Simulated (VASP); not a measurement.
## Cr: single point with PBEsol

The system is Cr, a slab with vacuum.

```
Cr
1.0
     2.53010    0.00000    0.00000
    -1.26505    2.19113    0.00000
     0.00000    0.00000   25.32911
Cr
6
Cartesian
  1.2651 0.7304 7.5000
  0.0000 1.4608 9.5658
  0.0000 0.0000 11.6316
  1.2651 0.7304 13.6975
  0.0000 1.4608 15.7633
  0.0000 0.0000 17.8291
```

- Program: VASP 6.6.1
- Task: single point
- Functional: PBEsol
- Potentials or basis: VASP PAW PBE potentials, release 64 (Cr_pv)
- Cutoff: 520 eV
- k mesh: 15 × 15 × 1
- Occupations: gaussian, width 0.1 eV
- Spin: no spin polarisation
- Dipole correction: yes
- Further INCAR settings: ALGO = Fast; EDIFF = 1e-06; NBANDS = 45

The largest force is 0.146 eV/Å and the band gap on the k mesh is zero (band 36 reaches 3.39 eV, above the bottom of band 37 at 2.14 eV).

Forces on the atoms (eV/Å):
```
Cr   0.000  0.000 -0.119
Cr   0.000  0.000  0.146
Cr   0.000  0.000  0.123
Cr   0.000  0.000 -0.123
Cr   0.000  0.000 -0.146
Cr   0.000  0.000  0.119
```

Levels at points of the mesh, in eV from the Fermi level:
```
           k point  band 33  band 34  band 35  band 36  band 37  band 38  band 39  band 40  band 41  band 42
(0.00, 0.00, 0.00)    -0.39    -0.34    -0.34    -0.22    -0.22    -0.10    -0.10    -0.04    -0.04     0.24
```

It took 5.8 min on 1 thread of Intel(R) Xeon(R) Platinum 8375C CPU @ 2.90GHz (Ice Lake) (shared host), peak memory 0.31 GiB.

Caveat: the PAW data sets were made with another functional, which shifts forces and pressure a little; the run has no spin polarisation. Spin polarisation is off, so any magnetic state and its effect on volume and gap are missing.
